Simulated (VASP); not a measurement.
# K (P6_3/mmc) in VASP: notebook

K is run at these levels: BLYP; tasks: single point, relaxation of cell and atoms.

All numbers are computed with VASP 6.6.1; they aren't measurements. Logs are shortened: lines on timing, memory, paths and dates and some standing lists are left out, and cuts for length are marked.

## 1. The cell of the first run

The structure is hexagonal, space group P6_3/mmc (No. 194). Conventional cell: a = 4.760 Å, b = 4.760 Å, c = 7.740 Å, α = 90.00°, β = 90.00°, γ = 120.00°.

This isn't the form of K at room conditions, which is bcc.

## 2. Single point, BLYP

INCAR reads:

```
SYSTEM = K
PREC = Accurate ; ENCUT = 500
EDIFF = 1E-6 ; ISMEAR = -1
SIGMA = 0.1 ; LREAL = .False.
LASPH = .True. ; NELM = 120
ALGO = Normal ; ISIF = 2
LWAVE = .False. ; LCHARG = .False.
GGA = B5 ; ALDAX = 1.0
AGGAX = 1.0 ; AGGAC = 1.0
ALDAC = 0.0 ; NBANDS = 16
GGA_COMPAT = .False.
```

KPOINTS reads:

```
regular mesh
0
Gamma
  8 8 4
  0 0 0
```

POSCAR reads:

```
K
1.0
    4.7597049449      0.0000000000      0.0000000000
   -2.3798524724      4.1220253968      0.0000000000
    0.0000000000      0.0000000000      7.7399802911
K
2
Direct
    0.3333333333      0.6666666667      0.2500000000
    0.6666666667      0.3333333333      0.7500000000
```

Potentials or basis: VASP PAW PBE potentials, release 64 (K_sv).

Launch:

```bash
$ cat potpaw_PBE.64/K_sv/POTCAR > POTCAR
$ mpirun -np 1 vasp_std > vasp.out
```

OUTCAR:

```text
SYSTEM = K
   PREC = Accurate
   ENCUT = 500
   EDIFF = 1E-6
   ISMEAR = -1
   LREAL = .False.
   LASPH = .True.
   NELM = 120
   ISIF = 2
   GGA = B5

 ion  position               nearest neighbor table
   1  0.333  0.667  0.250-
   2  0.667  0.333  0.750-

  LATTYP: Found a hexagonal cell.
 ALAT       =     4.7597049449
 C/A-ratio  =     1.6261470786

  Lattice vectors:

 A1 = (   4.7597049449,   0.0000000000,   0.0000000000)
 A2 = (  -2.3798524724,   4.1220253968,   0.0000000000)
 A3 = (   0.0000000000,   0.0000000000,   7.7399802911)

Analysis of symmetry for initial positions (statically):
=====================================================================
 Subroutine PRICEL returns:
 Original cell was already a primitive cell.

 Routine SETGRP: Setting up the symmetry group for a
 hexagonal supercell.

 Subroutine GETGRP returns: Found 24 space group operations
 (whereof 12 operations were pure point group operations)
 out of a pool of 24 trial point group operations.

The static configuration has the point symmetry D_3d.
 The point group associated with its full space group is D_6h.

Analysis of symmetry for dynamics (positions and initial velocities):
=====================================================================
 Subroutine PRICEL returns:
 Original cell was already a primitive cell.

 Routine SETGRP: Setting up the symmetry group for a
 hexagonal supercell.

 Subroutine GETGRP returns: Found 24 space group operations
 (whereof 12 operations were pure point group operations)
 out of a pool of 24 trial point group operations.

The dynamic configuration has the point symmetry D_3d.
 The point group associated with its full space group is D_6h.

 Subroutine INISYM returns: Found 24 space group operations
 (whereof 12 operations are pure point group operations),
 and found     1 'primitive' translations

----------------------------------------------------------------------------------------

                                     Primitive cell

  volume of cell :     151.8555

  direct lattice vectors                    reciprocal lattice vectors
     4.759704945  0.000000000  0.000000000     0.210097057  0.121299592  0.000000000
    -2.379852472  4.122025397  0.000000000     0.000000000  0.242599185  0.000000000
     0.000000000  0.000000000  7.739980291     0.000000000  0.000000000  0.129199295

  length of vectors
[... 81 lines left out ...]
   NELM   =    120;   NELMIN=  2; NELMDL= -5     # of ELM steps
   EDIFF  = 0.1E-05   stopping-criterion for ELM
   LREAL  =      F    real-space projection
   EDIFFG = 0.1E-04   stopping-criterion for IOM
   NSW    =      0    number of steps for IOM
   IBRION =     -1    ionic relax: 0-MD 1-quasi-New 2-CG
   NFREE  =      0    steps in history (QN), initial steepest desc. (CG)
   ISIF   =      2    stress and relaxation
   ISYM   =      2    0-nonsym 1-usesym 2-fastsym
   POTIM  = 0.5000    time-step for ionic-motion
   TEBEG  =    0.0;   TEEND  =   0.0 temperature during run
   PSTRESS=    0.0 pullay stress
   NELECT =      18.0000    total number of electrons
   NUPDOWN=      -1.0000    fix difference up-down
   EMIN   =  10.00;   EMAX   =-10.00  energy-range for DOS
   EFERMI =   0.00;   METHOD = LEGACY
   ISMEAR =    -1;   SIGMA  =   0.10  broadening in eV -4-tet -1-fermi 0-gaus
   EFERMI_NEDOS =   21; number of points for ismear=-14 and -15
   IALGO  =     38    algorithm
   IMIX   =      4    mixing-type and parameters
     AMIX     =   0.40;   BMIX     =  1.00
     AMIX_MAG =   1.60;   BMIX_MAG =  1.00
  volume/ion in A,a.u.               =      75.93       512.39
  Fermi-wavevector in a.u.,A,eV,Ry     =   0.804184  1.519688  8.799052  0.646712
  Thomas-Fermi vector in A             =   1.912193
   LORBIT       =      0    0 simple, 1 ext, 2 COOP (PROOUT), +10 PAW based schemes
   GGA     = B5    functional components
   LHFCALC =     F    Hartree Fock is set to
   AEXX    =    0.0000 exact exchange contribution
   IVDW    =     0    specifies the selected vdW correction
   LEPSILON=     F    determine dielectric tensor
   LRPA    =     F    only Hartree local field effects (RPA)
 non-spin polarized calculation
  energy-cutoff  :      500.00
  volume of cell :      151.86
 maximum number of plane-waves:      3877
 NGX is ok and might be reduce to    36

 number of electron      18.0000003 magnetization

 Free energy of the ion-electron system (eV)
  ---------------------------------------------------
  ext. energy  EPLUGINS =         0.00000000
  ---------------------------------------------------
  free energy    TOTEN  =        -1.43910148 eV

  energy without entropy =       -1.38832616  energy(sigma->0) =       -1.41371382

 E-fermi :   0.2063     XC(G=0):  -5.1896

 val. band max:        0.1884767990   @ k =   0.2500   0.0000   0.2500
 cond. band min:       0.2891082471   @ k =   0.5000   0.0000   0.0000
 fundamental gap:      0.1006314481
 Fermi energy:         0.2063328739

 k-point     1 :       0.0000    0.0000    0.0000
  band No.  band energies     occupation
      1     -32.0387      2.00000
      2     -32.0354      2.00000
      3     -15.6352      2.00000
      4     -15.5850      2.00000
      5     -15.5850      2.00000
      6     -15.5764      2.00000
[... 433 lines left out ...]
      3     -15.6271      2.00000
      4     -15.6271      2.00000
      5     -15.5918      2.00000
      6     -15.5918      2.00000
[... 8 lines left out ...]
     15       4.3609      0.00000
     16       4.3609      0.00000

 [... further k-points ...]

------------------------ aborting loop because EDIFF is reached ----------------------------------------

  FORCE on cell =-STRESS in cart. coord.  units (eV):
  Direction    XX          YY          ZZ          XY          YZ          ZX
  --------------------------------------------------------------------------------------
  -------------------------------------------------------------------------------------
  Total        0.0131850      0.0131850     -0.0014194      0.0000000      0.0000000      0.0000000
  in kB        0.1391109      0.1391109     -0.0149752      0.0000000      0.0000000      0.0000000
  external PRESSURE =       0.0877488 kB  Pullay stress =       0.0000000 kB

 VOLUME and BASIS-vectors are now :
 -----------------------------------------------------------------------------
  energy-cutoff  :      500.00
  volume of cell :      151.86
      direct lattice vectors                 reciprocal lattice vectors
     4.759704945  0.000000000  0.000000000     0.210097057  0.121299592  0.000000000
    -2.379852472  4.122025397  0.000000000     0.000000000  0.242599185  0.000000000
     0.000000000  0.000000000  7.739980291     0.000000000  0.000000000  0.129199295

 POSITION                                       TOTAL-FORCE (eV/Angst)
 -----------------------------------------------------------------------------------
     -0.00000      2.74802      1.93500        -0.000000     -0.000000      0.000000
      2.37985      1.37401      5.80499         0.000000      0.000000      0.000000
 -----------------------------------------------------------------------------------
    total drift:                               -0.000000      0.000000     -0.000000

  FREE ENERGIE OF THE ION-ELECTRON SYSTEM (eV)
  ---------------------------------------------------
  free  energy   TOTEN  =        -1.4391014826 eV

  energy  without entropy=       -1.3883261560  energy(sigma->0) =       -1.41371382
```

Run time: 82 s. Hardware: 1 thread of Intel Xeon 8481C, shared host; peak memory 0.26 GiB.

What came out:

| Quantity | Value |
| --- | --- |
| Free energy | -1.4391 eV |
| Pressure | 0.0 GPa |
| Band gap on the k mesh | zero (bands 9 and 10 overlap by 2.46 eV) |

Levels at points of the mesh, in eV from the Fermi level:
```tsv
k point	band 6	band 7	band 8	band 9	band 10	band 11	band 12	band 13
(0.00, 0.00, 0.00)	-15.78	-15.78	-15.78	-2.09	0.28	0.67	3.88	3.88
(0.50, 0.00, 0.00)	-15.80	-15.80	-15.79	0.08	0.34	1.70	1.92	2.29
(0.00, 0.00, 0.50)	-15.79	-15.79	-15.79	-1.39	-1.39	2.70	2.70	3.90
(0.50, 0.00, 0.50)	-15.80	-15.80	-15.80	0.60	0.60	0.92	0.92	2.98
```

Caveat: the PAW data sets were made with another functional, which shifts forces and pressure a little.

## 3. Relaxation of cell and atoms, BLYP

This run uses another cell than the first one, of 71.32 Å³/atom.

INCAR reads:

```
PREC = Accurate ; ENCUT = 500
EDIFF = 1E-7 ; ISMEAR = -1
SIGMA = 0.1 ; LREAL = False
LASPH = True ; NELM = 120
ALGO = Normal ; ISIF = 3
LWAVE = False ; LCHARG = False
GGA = B5 ; ALDAX = 1.0
AGGAX = 1.0 ; AGGAC = 1.0
ALDAC = 0.0 ; IBRION = 2
NSW = 80 ; EDIFFG = -0.01
GGA_COMPAT = False ; NELMIN = 4
```

KPOINTS reads:

```
Automatic mesh
0
Gamma
  8 8 4
```

POSCAR reads:

```
K
1.0
    4.6549393048      0.0000000000      0.0000000000
   -2.3274696524      4.0312956910      0.0000000000
    0.0000000000      0.0000000000      7.6015158847
K
2
Direct
    0.3333333333      0.6666666667      0.2500000000
    0.6666666667      0.3333333333      0.7500000000
```

Potentials or basis: VASP PAW PBE potentials, release 64 (K_sv).

Launch:

```bash
$ cat potpaw_PBE.64/K_sv/POTCAR > POTCAR
$ mpirun -np 1 vasp_std > vasp.out
```

Wall time 5 min (1 thread of Intel Xeon 8481C, shared host); peak memory 0.28 GiB.

It converged, with:

- Free energy: -1.4386 eV
- Relaxed volume: 76.18 Å³/atom
- Relaxed cell: a = 4.763 Å, b = 4.763 Å, c = 7.755 Å, α = 90.00°, β = 90.00°, γ = 120.00°
- Space group after relaxing (to 0.1 Å): P6_3/mmc (No. 194)
- Energy gained by relaxing: 3.4 meV/atom
- Ionic steps: 5
- Pressure after relaxing: 0.0 GPa
- Band gap on the k mesh: zero (bands 9 and 10 overlap by 2.46 eV)

Step by step:
```csv
step,energy change (eV),largest force (eV/Å),pressure (GPa),volume (Å³)
1,0.0000,0.0000,0.23,142.65
2,-0.0027,0.0000,0.17,144.77
3,-0.0056,0.0000,0.09,148.14
4,-0.0064,0.0000,-0.05,155.04
5,-0.0068,0.0000,0.00,152.36
```

Final structure:
```cif
data_structure
_symmetry_space_group_name_H-M 'P 1'
_symmetry_Int_Tables_number 1
_cell_length_a 4.7629
_cell_length_b 4.7629
_cell_length_c 7.7551
_cell_angle_alpha 90.000
_cell_angle_beta 90.000
_cell_angle_gamma 120.000
_cell_volume 152.36
loop_
_atom_site_label
_atom_site_type_symbol
_atom_site_fract_x
_atom_site_fract_y
_atom_site_fract_z
_atom_site_occupancy
K1 K 0.33333 0.66667 0.25000 1
K2 K 0.66667 0.33333 0.75000 1
```

Levels at points of the mesh, in eV from the Fermi level:
```csv
k point,band 7,band 8,band 9,band 10,band 11,band 12
"(0.00, 0.00, 0.00)",-15.78,-15.78,-2.09,0.27,0.67,3.87
"(0.50, 0.00, 0.00)",-15.80,-15.79,0.08,0.34,1.70,1.92
"(0.00, 0.00, 0.50)",-15.79,-15.79,-1.39,-1.39,2.69,2.69
"(0.50, 0.00, 0.50)",-15.80,-15.80,0.60,0.60,0.92,0.92
```

Caveat: the PAW data sets were made with another functional, which shifts forces and pressure a little.

The gap in the log of VASP goes by the Fermi energy; the results here count the filled bands.